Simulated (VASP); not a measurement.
# Ag (P6_3/mmc) in VASP: single point with PBEsol

Aim: the single point of Ag with PBEsol.

All numbers are computed with VASP 6.6.1; they aren't measurements. Logs are shortened: lines on timing, memory, paths and dates and some standing lists are left out, and cuts for length are marked.

## (1) The cell of the first run

It takes space group P6_3/mmc (No. 194, hexagonal). Conventional cell: a = 2.675 Å, b = 2.675 Å, c = 4.377 Å, α = 90.00°, β = 90.00°, γ = 120.00°. Within 3.5 Å of Ag (site symmetry -6m2) lie 12 Ag at 2.67 to 2.68 Å.

This isn't the form of Ag at room conditions, which is fcc.

## (2) Single point, PBEsol

Contents of INCAR:

```
ALGO = Normal
EDIFF = 1E-6
ENCUT = 500
GGA = PS
GGA_COMPAT = False
ISIF = 2
ISMEAR = -1
LASPH = True
LCHARG = True
LELF = True
LREAL = False
LVHAR = True
LWAVE = False
NBANDS = 18
NELM = 120
PREC = Accurate
SIGMA = 0.1
```

Contents of KPOINTS:

```
k-points
0
Gamma
  16 16 9
```

Contents of POSCAR:

```
Ag
1.0
    2.6747213967      0.0000000000      0.0000000000
   -1.3373606983      2.3163766775      0.0000000000
    0.0000000000      0.0000000000      4.3767343084
Ag
2
Direct
    0.3333333333      0.6666666667      0.2500000000
    0.6666666667      0.3333333333      0.7500000000
```

Potentials or basis: VASP PAW PBE potentials, release 64 (Ag).

Launch:

```bash
> cat potpaw_PBE.64/Ag/POTCAR > POTCAR
> mpirun -np 1 vasp_std > vasp.out
```

OUTCAR:

```text
EDIFF = 1E-6
   ENCUT = 500
   GGA = PS
   ISIF = 2
   ISMEAR = -1
   LASPH = True
   LREAL = False
   NELM = 120
   PREC = Accurate

 ion  position               nearest neighbor table
   1  0.333  0.667  0.250-   2 2.68   2 2.68   2 2.68   2 2.68   2 2.68   2 2.68
   2  0.667  0.333  0.750-   1 2.68   1 2.68   1 2.68   1 2.68   1 2.68   1 2.68

  LATTYP: Found a hexagonal cell.
 ALAT       =     2.6747213967
 C/A-ratio  =     1.6363327836

  Lattice vectors:

 A1 = (   2.6747213967,   0.0000000000,   0.0000000000)
 A2 = (  -1.3373606983,   2.3163766775,   0.0000000000)
 A3 = (   0.0000000000,   0.0000000000,   4.3767343084)

Analysis of symmetry for initial positions (statically):
=====================================================================
 Subroutine PRICEL returns:
 Original cell was already a primitive cell.

 Routine SETGRP: Setting up the symmetry group for a
 hexagonal supercell.

 Subroutine GETGRP returns: Found 24 space group operations
 (whereof 12 operations were pure point group operations)
 out of a pool of 24 trial point group operations.

The static configuration has the point symmetry D_3d.
 The point group associated with its full space group is D_6h.

Analysis of symmetry for dynamics (positions and initial velocities):
=====================================================================
 Subroutine PRICEL returns:
 Original cell was already a primitive cell.

 Routine SETGRP: Setting up the symmetry group for a
 hexagonal supercell.

 Subroutine GETGRP returns: Found 24 space group operations
 (whereof 12 operations were pure point group operations)
 out of a pool of 24 trial point group operations.

The dynamic configuration has the point symmetry D_3d.
 The point group associated with its full space group is D_6h.

 Subroutine INISYM returns: Found 24 space group operations
 (whereof 12 operations are pure point group operations),
 and found     1 'primitive' translations

----------------------------------------------------------------------------------------

                                     Primitive cell

  volume of cell :      27.1168

  direct lattice vectors                    reciprocal lattice vectors
     2.674721397  0.000000000  0.000000000     0.373870715  0.215854358  0.000000000
    -1.337360698  2.316376678  0.000000000     0.000000000  0.431708715  0.000000000
     0.000000000  0.000000000  4.376734308     0.000000000  0.000000000  0.228480856

  length of vectors
     2.674721397  2.674721397  4.376734308     0.431708715  0.431708715  0.228480856

  position of ions in fractional coordinates (direct lattice)
     0.333333333  0.666666667  0.250000000
     0.666666667  0.333333333  0.750000000

  ion indices of the primitive-cell ions
   primitive index   ion index
                 1           1
                 2           2

----------------------------------------------------------------------------------------

 KPOINTS: k-points

Automatic generation of k-mesh.
 Grid dimensions read from file:
 generate k-points for:   16   16    9

 Generating k-lattice:

  Cartesian coordinates                     Fractional coordinates (reciprocal lattice)
     0.023366920  0.013490897  0.000000000     0.062500000  0.000000000  0.000000000
     0.000000000  0.026981795  0.000000000     0.000000000  0.062500000  0.000000000
     0.000000000  0.000000000  0.025386762     0.000000000  0.000000000  0.111111111

  Length of vectors
     0.026981795  0.026981795  0.025386762

  Shift w.r.t. Gamma in fractional coordinates (k-lattice)
     0.000000000  0.000000000  0.000000000

 Subroutine IBZKPT returns following result:
 ===========================================

 Found    150 irreducible k-points:

 Following reciprocal coordinates:
            Coordinates               Weight
  0.000000  0.000000  0.000000      1.000000
  0.062500 -0.000000  0.000000      6.000000
  0.125000 -0.000000  0.000000      6.000000
  0.187500 -0.000000  0.000000      6.000000
  0.250000 -0.000000  0.000000      6.000000
  0.312500 -0.000000  0.000000      6.000000
[... 16 lines left out ...]
  0.187500  0.187500  0.000000      6.000000
  0.250000  0.187500  0.000000     12.000000
 [... further k-points ...]
   k-points           NKPTS =    150   k-points in BZ     NKDIM =    150   number of bands    NBANDS=     18
   number of dos      NEDOS =    301   number of ions     NIONS =      2
   total plane-waves  NPLWV =  12800
   dimension x,y,z NGX =    20 NGY =   20 NGZ =   32
   dimension x,y,z NGXF=    40 NGYF=   40 NGZF=   64
   ions per type =               2
   NGX,Y,Z   is equivalent  to a cutoff of  12.43, 12.43, 12.15 a.u.
   NGXF,Y,Z  is equivalent  to a cutoff of  24.86, 24.86, 24.31 a.u.
 SYSTEM =  unknown system
   PREC   = accura    normal or accurate (medium, high low for compatibility)
   ISTART =      0    job   : 0-new  1-cont  2-samecut
   ICHARG =      2    charge: 1-file 2-atom 10-const
   ISPIN  =      1    spin polarized calculation?
   LNONCOLLINEAR =      F non collinear calculations
   LSORBIT =      F    spin-orbit coupling
   LASPH  =      T    aspherical Exc in radial PAW
   ENCUT  =  500.0 eV  36.75 Ry    6.06 a.u.   4.88  4.88  7.98*2*pi/ulx,y,z
   NELM   =    120;   NELMIN=  2; NELMDL= -5     # of ELM steps
   EDIFF  = 0.1E-05   stopping-criterion for ELM
   LREAL  =      F    real-space projection
[... 7 lines left out ...]
   TEBEG  =    0.0;   TEEND  =   0.0 temperature during run
   PSTRESS=    0.0 pullay stress
   NELECT =      22.0000    total number of electrons
   NUPDOWN=      -1.0000    fix difference up-down
   EMIN   =  10.00;   EMAX   =-10.00  energy-range for DOS
   EFERMI =   0.00;   METHOD = LEGACY
   ISMEAR =    -1;   SIGMA  =   0.10  broadening in eV -4-tet -1-fermi 0-gaus
   EFERMI_NEDOS =   21; number of points for ismear=-14 and -15
   IALGO  =     38    algorithm
   IMIX   =      4    mixing-type and parameters
     AMIX     =   0.40;   BMIX     =  1.00
     AMIX_MAG =   1.60;   BMIX_MAG =  1.00
  volume/ion in A,a.u.               =      13.56        91.50
  Fermi-wavevector in a.u.,A,eV,Ry     =   1.526874  2.885373 31.719847  2.331343
  Thomas-Fermi vector in A             =   2.634847
   LORBIT       =      0    0 simple, 1 ext, 2 COOP (PROOUT), +10 PAW based schemes
   GGA     = PS    functional components
   LHFCALC =     F    Hartree Fock is set to
   AEXX    =    0.0000 exact exchange contribution
   IVDW    =     0    specifies the selected vdW correction
   LEPSILON=     F    determine dielectric tensor
   LRPA    =     F    only Hartree local field effects (RPA)
 non-spin polarized calculation
  energy-cutoff  :      500.00
  volume of cell :       27.12
 maximum number of plane-waves:       704
 NGX is ok and might be reduce to    20

 number of electron      21.9999999 magnetization

 Free energy of the ion-electron system (eV)
  ---------------------------------------------------
  ext. energy  EPLUGINS =         0.00000000
  ---------------------------------------------------
  free energy    TOTEN  =        -5.94139746 eV

  energy without entropy =       -5.92488895  energy(sigma->0) =       -5.93314321

 E-fermi :  11.9059     XC(G=0): -13.8330

 val. band max:       11.8957491871   @ k =   0.5000  -0.0000   0.1111
 cond. band min:      11.9577677597   @ k =   0.3750   0.1250   0.3333
 fundamental gap:      0.0620185727
 Fermi energy:        11.9059439539

 k-point     1 :       0.0000    0.0000    0.0000
  band No.  band energies     occupation
      1       2.1698      2.00000
      2       3.7601      2.00000
      3       6.0654      2.00000
      4       6.2053      2.00000
      5       6.2053      2.00000
      6       6.5722      2.00000
[... 10 lines left out ...]
     17      33.0082      0.00000
     18      33.0082      0.00000

 k-point     2 :       0.0625   -0.0000    0.0000
  band No.  band energies     occupation
      1       2.3018      2.00000
      2       3.8474      2.00000
      3       5.9501      2.00000
      4       6.2896      2.00000
      5       6.3088      2.00000
      6       6.5354      2.00000
[... 10 lines left out ...]
     17      32.0267      0.00000
     18      32.3004      0.00000

 k-point     3 :       0.1250   -0.0000    0.0000
  band No.  band energies     occupation
      1       2.6814      2.00000
      2       4.0784      2.00000
      3       5.7565      2.00000
      4       6.3812      2.00000
      5       6.5355      2.00000
      6       6.5706      2.00000
[... 10 lines left out ...]
     17      30.5546      0.00000
     18      32.0684      0.00000

 k-point     4 :       0.1875   -0.0000    0.0000
  band No.  band energies     occupation
      1       3.2454      2.00000
      2       4.3350      2.00000
      3       5.6110      2.00000
      4       6.1301      2.00000
      5       6.2780      2.00000
      6       6.7264      2.00000
[... 375 lines left out ...]
      4       6.0025      2.00000
      5       6.4340      2.00000
      6       6.8029      2.00000
[... 10 lines left out ...]
     17      24.0945      0.00000
     18      27.8883      0.00000

 k-point    23 :       0.1875    0.1875    0.0000
  band No.  band energies     occupation
      1       4.6455      2.00000
      2       4.8691      2.00000
      3       5.0221      2.00000
      4       5.1932      2.00000
      5       6.0419      2.00000
      6       6.4255      2.00000
[... 10 lines left out ...]
     17      29.2972      0.00000
     18      30.0359      0.00000

 k-point    24 :       0.2500    0.1875    0.0000
  band No.  band energies     occupation
      1       4.7019      2.00000
      2       4.7057      2.00000
      3       4.8633      2.00000
      4       5.6057      2.00000
      5       5.9401      2.00000
      6       6.6187      2.00000
[... 10 lines left out ...]
     17      27.8943      0.00000
     18      28.1805      0.00000

 [... further k-points ...]

------------------------ aborting loop because EDIFF is reached ----------------------------------------

  FORCE on cell =-STRESS in cart. coord.  units (eV):
  Direction    XX          YY          ZZ          XY          YZ          ZX
  --------------------------------------------------------------------------------------
  -------------------------------------------------------------------------------------
  Total        7.3466503      7.3466503      7.3449749      0.0000000     -0.0000000      0.0000000
  in kB      434.0722579    434.0722579    433.9732691      0.0000000     -0.0000000      0.0000000
  external PRESSURE =     434.0392616 kB  Pullay stress =       0.0000000 kB

 VOLUME and BASIS-vectors are now :
 -----------------------------------------------------------------------------
  energy-cutoff  :      500.00
  volume of cell :       27.12
      direct lattice vectors                 reciprocal lattice vectors
     2.674721397  0.000000000  0.000000000     0.373870715  0.215854358  0.000000000
    -1.337360698  2.316376678  0.000000000     0.000000000  0.431708715  0.000000000
     0.000000000  0.000000000  4.376734308     0.000000000  0.000000000  0.228480856

 POSITION                                       TOTAL-FORCE (eV/Angst)
 -----------------------------------------------------------------------------------
     -0.00000      1.54425      1.09418         0.000000     -0.000000      0.000000
      1.33736      0.77213      3.28255        -0.000000      0.000000      0.000000
 -----------------------------------------------------------------------------------
    total drift:                               -0.000000      0.000000     -0.000000

  FREE ENERGIE OF THE ION-ELECTRON SYSTEM (eV)
  ---------------------------------------------------
  free  energy   TOTEN  =        -5.9413974595 eV

  energy  without entropy=       -5.9248889548  energy(sigma->0) =       -5.93314321
```

Wall time 25 s (1 thread of Intel Xeon 8481C, shared host); peak memory 0.18 GiB.

What came out:

```
Free energy            : -5.9414 eV
Pressure               : 43.4 GPa
Band gap on the k mesh : zero (bands 11 and 12 overlap by 7.68 eV)
```

Levels at points of the mesh, in eV from the Fermi level:
| k point | band 9 | band 10 | band 11 | band 12 | band 13 | band 14 |
| --- | --- | --- | --- | --- | --- | --- |
| (0.00, 0.00, 0.00) | -4.80 | -3.29 | -3.29 | -1.20 | 4.98 | 16.02 |
| (0.50, 0.00, 0.00) | -2.99 | -2.86 | 0.08 | 2.16 | 7.99 | 8.20 |

Caveat: the cell stands under pressure; the PAW data sets were made with another functional, which shifts forces and pressure a little.

The gap in the log of VASP goes by the Fermi energy; the results here count the filled bands.